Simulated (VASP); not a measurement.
# TiTe2 (I4/mmm) in VASP: single point with PBE

Aim: the single point of TiTe2 with PBE.

Program: VASP 6.6.1. These are calculated values, not measurements. Logs are shortened: lines on timing, memory, paths and dates and some standing lists are left out, and cuts for length are marked.

**1. The cell of the first run**

It takes space group I4/mmm (No. 139, tetragonal). Conventional cell: a = 4.741 Å, b = 4.741 Å, c = 7.776 Å, α = 90.00°, β = 90.00°, γ = 90.00°. Within 4.2 Å of Ti (site symmetry 4/mmm) lie 10 Te at 3.16 to 3.43 Å. Te (site symmetry 4mm) has 1 Te at 1.45 Å within 1.9 Å.

**2. Single point, PBE**

The input, INCAR:

```
SYSTEM = TiTe2
PREC = Accurate
ENCUT = 500
EDIFF = 1E-6
ISMEAR = 0
SIGMA = 0.1
LREAL = .FALSE.
LASPH = .TRUE.
NELM = 120
ALGO = Normal
ISIF = 2
LWAVE = .FALSE.
LCHARG = .FALSE.
GGA = PE
NBANDS = 19
GGA_COMPAT = .FALSE.
```

The input, KPOINTS:

```
regular mesh
0
G
  6 6 6
  0 0 0
```

The input, POSCAR:

```
TiTe2
1.0
   -2.3707002982      2.3707002982      3.8881922629
    2.3707002982     -2.3707002982      3.8881922629
    2.3707002982      2.3707002982     -3.8881922629
Ti Te
1 2
Direct
    0.0000000000      0.0000000000      0.0000000000
    0.5930000000      0.5930000000      0.0000000000
    0.4070000000      0.4070000000      0.0000000000
```

Potentials or basis: VASP PAW PBE potentials, release 64 (Ti_sv, Te).

Run with:

```
$ cat potpaw_PBE.64/Ti_sv/POTCAR potpaw_PBE.64/Te/POTCAR > POTCAR
$ mpirun -np 1 vasp_std > vasp.out
```

OUTCAR:

```text
SYSTEM = TiTe2
   PREC = Accurate
   ENCUT = 500
   EDIFF = 1E-6
   ISMEAR = 0
   LREAL = .FALSE.
   LASPH = .TRUE.
   NELM = 120
   ISIF = 2
   GGA = PE

 ion  position               nearest neighbor table
   1  0.000  0.000  0.000-   2 3.16   3 3.16
   2  0.593  0.593  0.000-   3 1.45   1 3.16
   3  0.407  0.407  0.000-   2 1.45   1 3.16

 -----------------------------------------------------------------------------
|                                                                             |
|           W    W    AA    RRRRR   N    N  II  N    N   GGGG   !!!           |
|           W    W   A  A   R    R  NN   N  II  NN   N  G    G  !!!           |
|           W    W  A    A  R    R  N N  N  II  N N  N  G       !!!           |
|           W WW W  AAAAAA  RRRRR   N  N N  II  N  N N  G  GGG   !            |
|           WW  WW  A    A  R   R   N   NN  II  N   NN  G    G                |
|           W    W  A    A  R    R  N    N  II  N    N   GGGG   !!!           |
|                                                                             |
|     The distance between some ions is very small. Please check the          |
|     nearest-neighbor list in the OUTCAR file.                               |
|     I HOPE YOU KNOW WHAT YOU ARE DOING!                                     |
|                                                                             |
 -----------------------------------------------------------------------------

  LATTYP: Found a body centered tetragonal cell.
 ALAT       =     4.7414005964
 C/A-ratio  =     1.6401028278

  Lattice vectors:

 A1 = (  -2.3707002982,   2.3707002982,   3.8881922629)
 A2 = (   2.3707002982,  -2.3707002982,   3.8881922629)
 A3 = (   2.3707002982,   2.3707002982,  -3.8881922629)

Analysis of symmetry for initial positions (statically):
=====================================================================
 Subroutine PRICEL returns:
 Original cell was already a primitive cell.

 Routine SETGRP: Setting up the symmetry group for a
 body centered tetragonal supercell.

 Subroutine GETGRP returns: Found 16 space group operations
 (whereof 16 operations were pure point group operations)
 out of a pool of 16 trial point group operations.

The static configuration has the point symmetry D_4h.

Analysis of symmetry for dynamics (positions and initial velocities):
=====================================================================
 Subroutine PRICEL returns:
 Original cell was already a primitive cell.

 Routine SETGRP: Setting up the symmetry group for a
 body centered tetragonal supercell.

 Subroutine GETGRP returns: Found 16 space group operations
 (whereof 16 operations were pure point group operations)
 out of a pool of 16 trial point group operations.

[... 108 lines left out ...]
   ISIF   =      2    stress and relaxation
   ISYM   =      2    0-nonsym 1-usesym 2-fastsym
   POTIM  = 0.5000    time-step for ionic-motion
   TEBEG  =    0.0;   TEEND  =   0.0 temperature during run
   PSTRESS=    0.0 pullay stress
   NELECT =      24.0000    total number of electrons
   NUPDOWN=      -1.0000    fix difference up-down
   EMIN   =  10.00;   EMAX   =-10.00  energy-range for DOS
   EFERMI =   0.00;   METHOD = LEGACY
   ISMEAR =     0;   SIGMA  =   0.10  broadening in eV -4-tet -1-fermi 0-gaus
   EFERMI_NEDOS =   21; number of points for ismear=-14 and -15
   IALGO  =     38    algorithm
   IMIX   =      4    mixing-type and parameters
     AMIX     =   0.40;   BMIX     =  1.00
     AMIX_MAG =   1.60;   BMIX_MAG =  1.00
  volume/ion in A,a.u.               =      29.14       196.62
  Fermi-wavevector in a.u.,A,eV,Ry     =   1.064041  2.010745 15.404279  1.132183
  Thomas-Fermi vector in A             =   2.199546
   LORBIT       =      0    0 simple, 1 ext, 2 COOP (PROOUT), +10 PAW based schemes
   GGA     = PE    functional components
   LHFCALC =     F    Hartree Fock is set to
   AEXX    =    0.0000 exact exchange contribution
   IVDW    =     0    specifies the selected vdW correction
   LEPSILON=     F    determine dielectric tensor
   LRPA    =     F    only Hartree local field effects (RPA)
 non-spin polarized calculation
 Gauss-broadening in eV      SIGMA  =   0.10
  energy-cutoff  :      500.00
  volume of cell :       87.41
 maximum number of plane-waves:      2255
 NGX is ok and might be reduce to    40

 number of electron      23.9999998 magnetization

 Free energy of the ion-electron system (eV)
  ---------------------------------------------------
  ext. energy  EPLUGINS =         0.00000000
  ---------------------------------------------------
  free energy    TOTEN  =        46.17036283 eV

  energy without entropy =       46.19240598  energy(sigma->0) =       46.18138441

 E-fermi :   7.3658     XC(G=0):  -9.2869

 val. band max:        7.3635873697   @ k =  -0.1667   0.5000   0.1667
 cond. band min:       7.3865791517   @ k =   0.3333   0.1667  -0.0000
 fundamental gap:      0.0229917820
 Fermi energy:         7.3658303115

 k-point     1 :       0.0000    0.0000    0.0000
  band No.  band energies     occupation
      1     -50.2673      2.00000
      2     -26.6219      2.00000
      3     -26.5077      2.00000
      4     -26.5077      2.00000
      5     -10.4306      2.00000
      6      -1.0316      2.00000
[... 505 lines left out ...]
      6      -1.9453      2.00000
[... 11 lines left out ...]
     18      10.3993      0.00000
     19      11.4165      0.00000

 [... further k-points ...]

------------------------ aborting loop because EDIFF is reached ----------------------------------------

  FORCE on cell =-STRESS in cart. coord.  units (eV):
  Direction    XX          YY          ZZ          XY          YZ          ZX
  --------------------------------------------------------------------------------------
  -------------------------------------------------------------------------------------
  Total       -3.1483973     -3.1483973    266.0747349      0.0000000      0.0000000      0.0000000
  in kB      -57.7084063    -57.7084063   4877.0048645      0.0000000      0.0000000      0.0000000
  external PRESSURE =    1587.1960173 kB  Pullay stress =       0.0000000 kB

 VOLUME and BASIS-vectors are now :
 -----------------------------------------------------------------------------
  energy-cutoff  :      500.00
  volume of cell :       87.41
      direct lattice vectors                 reciprocal lattice vectors
    -2.370700298  2.370700298  3.888192263     0.000000000  0.210908144  0.128594464
     2.370700298 -2.370700298  3.888192263     0.210908144  0.000000000  0.128594464
     2.370700298  2.370700298 -3.888192263     0.210908144  0.210908144  0.000000000

 POSITION                                       TOTAL-FORCE (eV/Angst)
 -----------------------------------------------------------------------------------
      0.00000      0.00000      0.00000        -0.000000     -0.000000      0.000000
      0.00000      0.00000      4.61140         0.000000      0.000000    188.542607
      0.00000      0.00000      3.16499         0.000000      0.000000   -188.542607
 -----------------------------------------------------------------------------------
    total drift:                                0.000000     -0.000000      0.000000

  FREE ENERGIE OF THE ION-ELECTRON SYSTEM (eV)
  ---------------------------------------------------
  free  energy   TOTEN  =        46.1703628309 eV

  energy  without entropy=       46.1924059840  energy(sigma->0) =       46.18138441
```

Wall time 79 s (1 thread of Intel Xeon (Emerald Rapids), shared host); peak memory 0.26 GiB.

What came out:

```
Free energy            : 46.1704 eV
Pressure               : 158.7 GPa
Largest force          : 188.543 eV/Å
Band gap on the k mesh : zero (bands 12 and 13 overlap by 0.88 eV)
```

Forces in eV/Å, atoms in the order of the input:
```
Ti     0.000    0.000    0.000
Te     0.000    0.000  188.543
Te     0.000    0.000 -188.543
```

Caveat: atoms lie so close that the PAW spheres overlap strongly, which falsifies energies and pressures; the stress differs along the axes, from -6 to 488 GPa; spin-orbit coupling is left out, which moves the levels of the heavy elements; forces of over 1 eV/Å act on the atoms, so gaps and moduli don't describe the material at rest.

The gap in the log of VASP goes by the Fermi energy; the results here count the filled bands.